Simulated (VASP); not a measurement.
# AlC in VASP: notebook

The runs below take AlC through single point, with PBE.

All numbers are computed with VASP 6.6.1; they aren't measurements. Logs are shortened: lines on timing, memory, paths and dates and some standing lists are left out, and cuts for length are marked.

### Step 1. The cell of the first run

Symmetry: Fm-3m, No. 225, cubic system. Conventional cell: a = 4.272 Å, b = 4.272 Å, c = 4.272 Å, α = 90.00°, β = 90.00°, γ = 90.00°. Within 2.8 Å of Al (site symmetry m-3m) lie 6 C at 2.14 Å. Within 2.8 Å of C (site symmetry m-3m) lie 6 Al at 2.14 Å.

### Step 2. Single point, PBE

INCAR reads:

```
SYSTEM = AlC
PREC = Accurate
ENCUT = 600
EDIFF = 1E-6
ISMEAR = 0
SIGMA = 0.2
LREAL = .FALSE.
LASPH = .TRUE.
NELM = 120
ALGO = Normal
ISIF = 2
LWAVE = .FALSE.
LCHARG = .FALSE.
GGA = PE
NBANDS = 10
GGA_COMPAT = .FALSE.
```

KPOINTS reads:

```
Automatic mesh
0
G
  7 7 7
  0 0 0
```

POSCAR reads:

```
AlC
1.0
    0.0000000000      2.1358931813      2.1358931813
    2.1358931813      0.0000000000      2.1358931813
    2.1358931813      2.1358931813      0.0000000000
Al C
1 1
Direct
    0.0000000000      0.0000000000      0.0000000000
    0.5000000000      0.5000000000      0.5000000000
```

Potentials or basis: VASP PAW PBE potentials, release 64 (Al, C).

Command:

```bash
$ cat potpaw_PBE.64/Al/POTCAR potpaw_PBE.64/C/POTCAR > POTCAR
$ mpirun -np 1 vasp_std > vasp.out
```

OUTCAR:

```text
SYSTEM = AlC
   PREC = Accurate
   ENCUT = 600
   EDIFF = 1E-6
   ISMEAR = 0
   LREAL = .FALSE.
   LASPH = .TRUE.
   NELM = 120
   ISIF = 2
   GGA = PE

 ion  position               nearest neighbor table
   1  0.000  0.000  0.000-   2 2.14   2 2.14   2 2.14   2 2.14   2 2.14   2 2.14
   2  0.500  0.500  0.500-   1 2.14   1 2.14   1 2.14   1 2.14   1 2.14   1 2.14

  LATTYP: Found a face centered cubic cell.
 ALAT       =     4.2717863626

  Lattice vectors:

 A1 = (   0.0000000000,   2.1358931813,   2.1358931813)
 A2 = (   2.1358931813,   0.0000000000,   2.1358931813)
 A3 = (   2.1358931813,   2.1358931813,   0.0000000000)

Analysis of symmetry for initial positions (statically):
=====================================================================
 Subroutine PRICEL returns:
 Original cell was already a primitive cell.

 Routine SETGRP: Setting up the symmetry group for a
 face centered cubic supercell.

 Subroutine GETGRP returns: Found 48 space group operations
 (whereof 48 operations were pure point group operations)
 out of a pool of 48 trial point group operations.

The static configuration has the point symmetry O_h .

Analysis of symmetry for dynamics (positions and initial velocities):
=====================================================================
 Subroutine PRICEL returns:
 Original cell was already a primitive cell.

 Routine SETGRP: Setting up the symmetry group for a
 face centered cubic supercell.

 Subroutine GETGRP returns: Found 48 space group operations
 (whereof 48 operations were pure point group operations)
 out of a pool of 48 trial point group operations.

The dynamic configuration has the point symmetry O_h .

 Subroutine INISYM returns: Found 48 space group operations
 (whereof 48 operations are pure point group operations),
 and found     1 'primitive' translations

----------------------------------------------------------------------------------------

                                     Primitive cell

  volume of cell :      19.4881

  direct lattice vectors                    reciprocal lattice vectors
     0.000000000  2.135893181  2.135893181    -0.234094104  0.234094104  0.234094104
     2.135893181  0.000000000  2.135893181     0.234094104 -0.234094104  0.234094104
     2.135893181  2.135893181  0.000000000     0.234094104  0.234094104 -0.234094104

  length of vectors
     3.020609105  3.020609105  3.020609105     0.405462881  0.405462881  0.405462881

  position of ions in fractional coordinates (direct lattice)
     0.000000000  0.000000000  0.000000000
     0.500000000  0.500000000  0.500000000

  ion indices of the primitive-cell ions
   primitive index   ion index
                 1           1
                 2           2

----------------------------------------------------------------------------------------

 KPOINTS: Automatic mesh

Automatic generation of k-mesh.
 Grid dimensions read from file:
 generate k-points for:    7    7    7

 Generating k-lattice:

  Cartesian coordinates                     Fractional coordinates (reciprocal lattice)
    -0.033442015  0.033442015  0.033442015     0.142857143  0.000000000  0.000000000
     0.033442015 -0.033442015  0.033442015     0.000000000  0.142857143  0.000000000
     0.033442015  0.033442015 -0.033442015     0.000000000  0.000000000  0.142857143

  Length of vectors
     0.057923269  0.057923269  0.057923269

  Shift w.r.t. Gamma in fractional coordinates (k-lattice)
     0.000000000  0.000000000  0.000000000

 Subroutine IBZKPT returns following result:
 ===========================================

 Found     20 irreducible k-points:

 Following reciprocal coordinates:
            Coordinates               Weight
  0.000000  0.000000  0.000000      1.000000
  0.142857  0.000000  0.000000      8.000000
  0.285714  0.000000  0.000000      8.000000
  0.428571  0.000000  0.000000      8.000000
  0.142857  0.142857  0.000000      6.000000
  0.285714  0.142857  0.000000     24.000000
[... 12 lines left out ...]
 -0.428571  0.428571  0.142857     24.000000
 -0.285714  0.428571  0.142857     24.000000
   k-points           NKPTS =     20   k-points in BZ     NKDIM =     20   number of bands    NBANDS=     10
   number of dos      NEDOS =    301   number of ions     NIONS =      2
   total plane-waves  NPLWV =  13824
   dimension x,y,z NGX =    24 NGY =   24 NGZ =   24
   dimension x,y,z NGXF=    48 NGYF=   48 NGZF=   48
   ions per type =               1   1
   NGX,Y,Z   is equivalent  to a cutoff of  13.21, 13.21, 13.21 a.u.
   NGXF,Y,Z  is equivalent  to a cutoff of  26.42, 26.42, 26.42 a.u.
 SYSTEM =  AlC
   PREC   = accura    normal or accurate (medium, high low for compatibility)
   ISTART =      0    job   : 0-new  1-cont  2-samecut
   ICHARG =      2    charge: 1-file 2-atom 10-const
   ISPIN  =      1    spin polarized calculation?
   LNONCOLLINEAR =      F non collinear calculations
   LSORBIT =      F    spin-orbit coupling
   LASPH  =      T    aspherical Exc in radial PAW
   ENCUT  =  600.0 eV  44.10 Ry    6.64 a.u.   6.03  6.03  6.03*2*pi/ulx,y,z
   NELM   =    120;   NELMIN=  2; NELMDL= -5     # of ELM steps
   EDIFF  = 0.1E-05   stopping-criterion for ELM
   LREAL  =      F    real-space projection
   EDIFFG = 0.1E-04   stopping-criterion for IOM
   NSW    =      0    number of steps for IOM
   IBRION =     -1    ionic relax: 0-MD 1-quasi-New 2-CG
   NFREE  =      0    steps in history (QN), initial steepest desc. (CG)
   ISIF   =      2    stress and relaxation
   ISYM   =      2    0-nonsym 1-usesym 2-fastsym
   POTIM  = 0.5000    time-step for ionic-motion
   TEBEG  =    0.0;   TEEND  =   0.0 temperature during run
   PSTRESS=    0.0 pullay stress
   NELECT =       7.0000    total number of electrons
   NUPDOWN=      -1.0000    fix difference up-down
   EMIN   =  10.00;   EMAX   =-10.00  energy-range for DOS
   EFERMI =   0.00;   METHOD = LEGACY
   ISMEAR =     0;   SIGMA  =   0.20  broadening in eV -4-tet -1-fermi 0-gaus
   EFERMI_NEDOS =   21; number of points for ismear=-14 and -15
   IALGO  =     38    algorithm
   IMIX   =      4    mixing-type and parameters
     AMIX     =   0.40;   BMIX     =  1.00
     AMIX_MAG =   1.60;   BMIX_MAG =  1.00
  volume/ion in A,a.u.               =       9.74        65.76
  Fermi-wavevector in a.u.,A,eV,Ry     =   1.163728  2.199126 18.425851  1.354262
  Thomas-Fermi vector in A             =   2.300274
   LORBIT       =      0    0 simple, 1 ext, 2 COOP (PROOUT), +10 PAW based schemes
   GGA     = PE    functional components
   LHFCALC =     F    Hartree Fock is set to
   AEXX    =    0.0000 exact exchange contribution
   IVDW    =     0    specifies the selected vdW correction
   LEPSILON=     F    determine dielectric tensor
   LRPA    =     F    only Hartree local field effects (RPA)
 non-spin polarized calculation
 Gauss-broadening in eV      SIGMA  =   0.20
  energy-cutoff  :      600.00
  volume of cell :       19.49
 maximum number of plane-waves:       663
   NGX = 13   NGY = 13   NGZ = 13

 number of electron       7.0000000 magnetization

 Free energy of the ion-electron system (eV)
  ---------------------------------------------------
  ext. energy  EPLUGINS =         0.00000000
  ---------------------------------------------------
  free energy    TOTEN  =       -11.99291030 eV

  energy without entropy =      -11.96524021  energy(sigma->0) =      -11.97907525

 E-fermi :   8.3407     XC(G=0): -11.6183

 val. band max:        8.2586668905   @ k =  -0.2857   0.2857   0.0000
 cond. band min:       8.4222393686   @ k =   0.2857   0.1429   0.0000
 fundamental gap:      0.1635724782
 Fermi energy:         8.3406793516

 k-point     1 :       0.0000    0.0000    0.0000
  band No.  band energies     occupation
      1      -6.0626      2.00000
      2       9.8664      0.00000
      3       9.8664      0.00000
      4       9.8664      0.00000
      5      16.5071      0.00000
      6      19.3002      0.00000
      7      19.3002      0.00000
      8      19.3002      0.00000
      9      24.1217      0.00000
     10      24.2257      0.00000

 k-point     2 :       0.1429    0.0000    0.0000
  band No.  band energies     occupation
      1      -5.6398      2.00000
      2       8.0539      1.95739
      3       9.6169      0.00000
      4       9.6169      0.00000
      5      16.8984      0.00000
      6      18.7850      0.00000
      7      19.7345      0.00000
      8      19.7345      0.00000
      9      21.9456      0.00000
     10      21.9456      0.00000

 k-point     3 :       0.2857    0.0000    0.0000
  band No.  band energies     occupation
      1      -4.4138      2.00000
      2       4.6784      2.00000
      3       9.1465      0.00000
      4       9.1465      0.00000
      5      16.0019      0.00000
      6      18.6499      0.00000
      7      18.6499      0.00000
      8      20.5043      0.00000
      9      22.8930      0.00000
     10      23.5003      0.00000

 k-point     4 :       0.4286    0.0000    0.0000
  band No.  band energies     occupation
      1      -2.6783      2.00000
      2       1.6531      2.00000
      3       8.8325      0.00051
      4       8.8325      0.00051
      5      15.4651      0.00000
      6      17.6613      0.00000
      7      17.6613      0.00000
      8      21.3533      0.00000
      9      22.9781      0.00000
     10      26.7215      0.00000
[... 170 lines left out ...]
 k-point    18 :      -0.4286    0.2857    0.1429
  band No.  band energies     occupation
      1      -1.8006      2.00000
      2       2.6377      2.00000
      3       5.5444      2.00000
      4       7.3516      2.00000
      5      15.5687      0.00000
      6      17.4409      0.00000
      7      19.4805      0.00000
      8      21.0391      0.00000
      9      24.6989      0.00000
     10      26.2321      0.00000

 k-point    19 :      -0.4286    0.4286    0.1429
  band No.  band energies     occupation
      1      -1.2642      2.00000
      2       3.0701      2.00000
      3       5.3558      2.00000
      4       6.0347      2.00000
      5      14.1351      0.00000
      6      15.8725      0.00000
      7      20.7112      0.00000
      8      22.4599      0.00000
      9      24.9402      0.00000
     10      28.4571      0.00000

 k-point    20 :      -0.2857    0.4286    0.1429
  band No.  band energies     occupation
      1      -0.8000      2.00000
      2       3.4262      2.00000
      3       3.5877      2.00000
      4       6.1941      2.00000
      5      15.0291      0.00000
      6      18.3567      0.00000
      7      20.1283      0.00000
      8      20.2127      0.00000
      9      25.2139      0.00000
     10      26.5913      0.00000

------------------------ aborting loop because EDIFF is reached ----------------------------------------

  FORCE on cell =-STRESS in cart. coord.  units (eV):
  Direction    XX          YY          ZZ          XY          YZ          ZX
  --------------------------------------------------------------------------------------
  -------------------------------------------------------------------------------------
  Total       -0.0547119     -0.0547119     -0.0547119      0.0000000      0.0000000     -0.0000000
  in kB       -4.4980450     -4.4980450     -4.4980450      0.0000000      0.0000000     -0.0000000
  external PRESSURE =      -4.4980450 kB  Pullay stress =       0.0000000 kB

 VOLUME and BASIS-vectors are now :
 -----------------------------------------------------------------------------
  energy-cutoff  :      600.00
  volume of cell :       19.49
      direct lattice vectors                 reciprocal lattice vectors
     0.000000000  2.135893181  2.135893181    -0.234094104  0.234094104  0.234094104
     2.135893181  0.000000000  2.135893181     0.234094104 -0.234094104  0.234094104
     2.135893181  2.135893181  0.000000000     0.234094104  0.234094104 -0.234094104

 POSITION                                       TOTAL-FORCE (eV/Angst)
 -----------------------------------------------------------------------------------
      0.00000      0.00000      0.00000        -0.000000     -0.000000     -0.000000
      2.13589      2.13589      2.13589         0.000000      0.000000      0.000000
 -----------------------------------------------------------------------------------
    total drift:                               -0.000000     -0.000000      0.000000

  FREE ENERGIE OF THE ION-ELECTRON SYSTEM (eV)
  ---------------------------------------------------
  free  energy   TOTEN  =       -11.9929102982 eV

  energy  without entropy=      -11.9652402098  energy(sigma->0) =      -11.97907525
```

It took 3.5 s on 1 thread of Intel Xeon 6975P-C, shared host; peak memory 0.13 GiB.

What came out:

```yaml
Free_energy: -11.9929 eV
Pressure: -0.4 GPa
```

Caveat: the k points lie up to 0.36 Å⁻¹ apart.

### Step 3. Single point, PBE

INCAR reads:

```
SYSTEM = AlC
  PREC = Accurate
  ENCUT = 600
  EDIFF = 1E-6
  ISMEAR = 0
  SIGMA = 0.2
  LREAL = .False.
  LASPH = .True.
  NELM = 120
  ALGO = Normal
  ISIF = 2
  LWAVE = .False.
  LCHARG = .False.
  GGA = PE
  NBANDS = 10
  GGA_COMPAT = .False.
```

KPOINTS reads:

```
regular mesh
0
Gamma
  7 7 7
  0 0 0
```

POSCAR reads:

```
AlC
1.0
    0.0000000000      2.1349714349      2.1349714349
    2.1349714349      0.0000000000      2.1349714349
    2.1349714349      2.1349714349      0.0000000000
Al C
1 1
Direct
    0.0000000000      0.0000000000      0.0000000000
    0.5000000000      0.5000000000      0.5000000000
```

Potentials or basis: VASP PAW PBE potentials, release 64 (Al, C).

Command:

```bash
$ cat potpaw_PBE.64/Al/POTCAR potpaw_PBE.64/C/POTCAR > POTCAR
$ mpirun -np 1 vasp_std > vasp.out
```

Run time: 3.1 s. Hardware: 1 thread of Intel Xeon 6975P-C, shared host; peak memory 0.13 GiB.

Results (log left out):

| Property | Result |
| --- | --- |
| Free energy | -11.9930 eV |
| Pressure | -0.2 GPa |

Levels at points of the mesh, in eV from the Fermi level:
```tsv
k point	band 1	band 2	band 3	band 4	band 5	band 6	band 7	band 8
(0.00, 0.00, 0.00)	-14.41	1.53	1.53	1.53	8.19	10.96	10.96	10.96
```

Caveat: the k points lie up to 0.36 Å⁻¹ apart.

### Step 4. Single point, PBE

INCAR reads:

```
PREC = Accurate
ENCUT = 600
EDIFF = 1E-6
ISMEAR = 0
SIGMA = 0.2
LREAL = False
LASPH = True
NELM = 120
ALGO = Normal
ISIF = 2
LWAVE = False
LCHARG = True
GGA = PE
LELF = True
LVHAR = True
NBANDS = 10
GGA_COMPAT = False
```

KPOINTS reads:

```
Automatic mesh
0
Gamma
  7 7 7
```

POSCAR reads:

```
AlC
1.0
    0.0000000000      2.1358931812      2.1358931812
    2.1358931812      0.0000000000      2.1358931812
    2.1358931812      2.1358931812      0.0000000000
Al C
1 1
Direct
    0.5000000000      0.5000000000      0.5000000000
    0.0000000000      0.0000000000      0.0000000000
```

Command:

```bash
$ cat potpaw_PBE.64/Al/POTCAR potpaw_PBE.64/C/POTCAR > POTCAR
$ mpirun -np 1 vasp_std > vasp.out
```

Run time: 3.9 s. Hardware: 1 thread of Intel Xeon 6975P-C, shared host; peak memory 0.13 GiB.

The run converged. Its results:

| Property | Result |
| --- | --- |
| Free energy | -11.9929 eV |
| Pressure | -0.4 GPa |

Levels at points of the mesh, in eV from the Fermi level:
| k point | band 2 | band 3 | band 4 | band 5 | band 6 | band 7 |
| --- | --- | --- | --- | --- | --- | --- |
| (0.00, 0.00, 0.00) | 1.53 | 1.53 | 1.53 | 8.17 | 10.96 | 10.96 |

Caveat: the k points lie up to 0.36 Å⁻¹ apart.

### Step 5. Single point, PBE

INCAR reads:

```
SYSTEM = AlC
PREC = Accurate
ENCUT = 600
EDIFF = 1E-6
ISMEAR = 0
SIGMA = 0.2
LREAL = .FALSE.
LASPH = .TRUE.
NELM = 120
ALGO = Normal
ISIF = 2
LWAVE = .FALSE.
LCHARG = .FALSE.
GGA = PE
NBANDS = 10
GGA_COMPAT = .FALSE.
```

KPOINTS reads:

```
regular mesh
0
G
  7 7 7
  0 0 0
```

POSCAR reads:

```
AlC
1.0
   -1.5097224931      1.5097224931      2.1343438964
    1.5097224931     -1.5097224931      2.1343438964
    1.5097224931      1.5097224931     -2.1343438964
Al C
1 1
Direct
    0.9830352972      0.9830352972      0.0000000000
    0.4830272728      0.4830272728      0.0000000000
```

Potentials or basis: VASP PAW PBE potentials, release 64 (Al, C).

Command:

```bash
$ cat potpaw_PBE.64/Al/POTCAR potpaw_PBE.64/C/POTCAR > POTCAR
$ mpirun -np 1 vasp_std > vasp.out
```

OUTCAR:

```text
SYSTEM = AlC
   PREC = Accurate
   ENCUT = 600
   EDIFF = 1E-6
   ISMEAR = 0
   LREAL = .FALSE.
   LASPH = .TRUE.
   NELM = 120
   ISIF = 2
   GGA = PE

 ion  position               nearest neighbor table
   1  0.983  0.983  0.000-   2 2.13   2 2.13   2 2.14   2 2.14   2 2.14   2 2.14
   2  0.483  0.483  0.000-   1 2.13   1 2.13   1 2.14   1 2.14   1 2.14   1 2.14

  LATTYP: Found a body centered tetragonal cell.
 ALAT       =     3.0194449862
 C/A-ratio  =     1.4137325940

  Lattice vectors:

 A1 = (  -1.5097224931,   1.5097224931,   2.1343438964)
 A2 = (   1.5097224931,  -1.5097224931,   2.1343438964)
[... 492 lines left out ...]
      9      24.9847      0.00000
     10      28.4894      0.00000

 [... further k-points ...]
[... 5 lines left out ...]
  --------------------------------------------------------------------------------------
  -------------------------------------------------------------------------------------
  Total       -0.0239048     -0.0239048     -0.0137670      0.0000000     -0.0000000     -0.0000000
  in kB       -1.9682366     -1.9682366     -1.1335246      0.0000000     -0.0000000     -0.0000000
  external PRESSURE =      -1.6899993 kB  Pullay stress =       0.0000000 kB

 VOLUME and BASIS-vectors are now :
 -----------------------------------------------------------------------------
  energy-cutoff  :      600.00
  volume of cell :       19.46
      direct lattice vectors                 reciprocal lattice vectors
    -1.509722493  1.509722493  2.134343896     0.000000000  0.331186693  0.234264029
     1.509722493 -1.509722493  2.134343896     0.331186693  0.000000000  0.234264029
     1.509722493  1.509722493 -2.134343896     0.331186693  0.331186693  0.000000000

 POSITION                                       TOTAL-FORCE (eV/Angst)
 -----------------------------------------------------------------------------------
      0.00000      0.00000      4.19627        -0.000000     -0.000000     -0.000253
      0.00000      0.00000      2.06189         0.000000      0.000000      0.000253
 -----------------------------------------------------------------------------------
    total drift:                                0.000000      0.000000      0.000021

  FREE ENERGIE OF THE ION-ELECTRON SYSTEM (eV)
  ---------------------------------------------------
  free  energy   TOTEN  =       -11.9929410821 eV

  energy  without entropy=      -11.9653205936  energy(sigma->0) =      -11.97913084
```

stdout:

```text
POSCAR found type information on POSCAR AlC
 POSCAR found :  2 types and       2 ions
 scaLAPACK will be used
 LDA part: xc-table for (Slater+PW92), standard interpolation
 POSCAR, INCAR and KPOINTS ok, starting setup
 FFT: planning ... GRIDC
 FFT: planning ... GRID_SOFT
 FFT: planning ... GRID
 WAVECAR not read
 entering main loop
```

Run time: 4.6 s. Hardware: 1 thread of Intel Xeon 6975P-C, shared host; peak memory 0.13 GiB.

Results:

- Free energy: -11.9929 eV
- Pressure: -0.2 GPa

Caveat: the k points lie up to 0.42 Å⁻¹ apart.

(Part 1 of 3 ends here.)
